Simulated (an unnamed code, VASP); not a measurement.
**One calculation of Tl, two programs**

INCAR

```
SYSTEM = Tl
PREC = Accurate ; ENCUT = 520
EDIFF = 1E-6 ; ISMEAR = 0
SIGMA = 0.15 ; LREAL = .False.
LASPH = .True. ; NELM = 80
ALGO = Fast ; ISIF = 2
LWAVE = .False. ; LCHARG = .True.
GGA = PE ; LELF = .True.
LVHAR = .True. ; NBANDS = 20
```

File KPOINTS:

```
Automatic mesh
0
Gamma
  18 18 10
  0 0 0
```

POSCAR

```
Tl
1.0
    3.4559983565      0.0000000000      0.0000000000
   -1.7279991783      2.9929823722      0.0000000000
    0.0000000000      0.0000000000      5.5250000000
Tl
2
Direct
    0.3333333333      0.6666666667      0.2500000000
    0.6666666667      0.3333333333      0.7500000000
```

Input for the unnamed code:

```yaml
crystal:
  lattice:
    - [3.4559983565, 0.0, 0.0]
    - [-1.7279991783, 2.9929823722, 0.0]
    - [0.0, 0.0, 5.525]
  atoms:
    - { symbol: Tl, position: [0.3333333333, 0.6666666667, 0.25] }
    - { symbol: Tl, position: [0.6666666667, 0.3333333333, 0.75] }
basis:
  ecutwfc: 420
kpoints:
  mp_grid: { grid: [18, 18, 10] }
hamiltonian:
  xc: pbe
scf:
  occupations: { method: gaussian, width: 0.15 }
output:
  forces: true
  stress: true
  eigenvalues: true
```

Alike in both runs: task single point; functional PBE; k mesh 18 × 18 × 10; occupations gaussian, width 0.15 eV; no spin polarisation.

|  | VASP | unnamed code |
| --- | --- | --- |
| version | VASP 6.6.1 | unnamed code |
| potentials or method | VASP PAW PBE potentials, release 64 (Tl_d) | scalar-relativistic, plane waves, PAW |
| plane-wave cutoff (eV) | 520 | 420 |
| valence electrons in the cell | 26 | 26 |

|  | VASP | unnamed code | unnamed code less VASP |
| --- | --- | --- | --- |
| gap on the k mesh at the Fermi level (eV) | none | none | - |
| pressure (GPa) | 3.2 | 3.2 | +0.06 |
| traceless stress, the component that is largest in VASP (GPa) | -0.09 | -0.09 | +0.004 |

A gap of «none» marks a metal or a gap that the smearing closes. With one functional, cell and mesh, what is left measures potentials, basis and numerics.

Neither program's run includes spin-orbit coupling.

Time and hardware:

|  | unnamed code | VASP |
| --- | --- | --- |
| wall time | 14 s | not given |
| run on | 1 thread | 1 core |
| processor | Intel Xeon Platinum 8259CL (Skylake/Cascade Lake) | Intel Xeon Platinum 8488C (Sapphire Rapids) |
| launch command | `dft run input.yaml --threads 1 --pin off --max-ram 2560MiB --backend cpu --events-out ev --progress --plain --runs-dir out` | `mpirun -np 1 vasp_std > vasp.out` |

Each time is that of a single run on a shared host, so it is rough. A run may also have computed things that aren't shown. The unnamed code was a development build.
